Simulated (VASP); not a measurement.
Wanted: the native input for a VASP 6.6.1 run.

- Task: single point
- Functional: PBE
- Potentials or basis: VASP PAW PBE potentials, release 64 (Al, Cu)
- Cutoff: 520 eV
- k mesh: 16 × 16 × 16
- Occupations: gaussian, width 0.15 eV
- Spin: no spin polarisation
- Dipole correction: no
- Further INCAR settings: ALGO = Fast; EDIFF = 1e-07; NBANDS = 16

The structure of Al2Cu lies in POSCAR:

```
Al2Cu
1.0
   -2.0446280232      2.0957437238      2.8912313231
    2.0446280232     -2.0957437238      2.8912313231
    2.0446280232      2.0957437238     -2.8912313231
Al Cu
2 1
Direct
    0.7500000000      0.2500000000      0.5000000000
    0.2500000000      0.7500000000      0.5000000000
    0.5000000000      0.5000000000      0.0000000000
```

This cell differs from its parent crystal: strain +0.0250 x Voigt [0, 1, 0, 0, 0, 0].

These files were run (other wordings do the same):

INCAR

```
ALGO = Fast
EDIFF = 1E-7
ENCUT = 520
GGA = PE
ISIF = 2
ISMEAR = 0
LASPH = True
LCHARG = False
LREAL = False
LWAVE = False
NBANDS = 16
NELM = 60
PREC = Accurate
SIGMA = 0.15
```

KPOINTS

```
k-points
0
Gamma
  16 16 16
```

Potentials or basis: VASP PAW PBE potentials, release 64 (Al, Cu).

The run is started by

```sh
$ cat potpaw_PBE.64/Al/POTCAR potpaw_PBE.64/Cu/POTCAR > POTCAR
$ mpirun -np 1 vasp_std > vasp.out
```

Results of the run:

```yaml
Pressure: -2.0 GPa
Largest_force: 0.102 eV/Å
Band_gap_on_the_k_mesh: zero (an odd number of electrons rules out a gap without spin polarisation)
```

Caveat: the cell differs from its parent crystal (strain +0.0250 x Voigt [0, 1, 0, 0, 0, 0]).

Wall time 3.9 min on 1 thread of Intel(R) Xeon(R) 6975P-C (Granite Rapids) (shared host), peak memory 0.56 GiB.
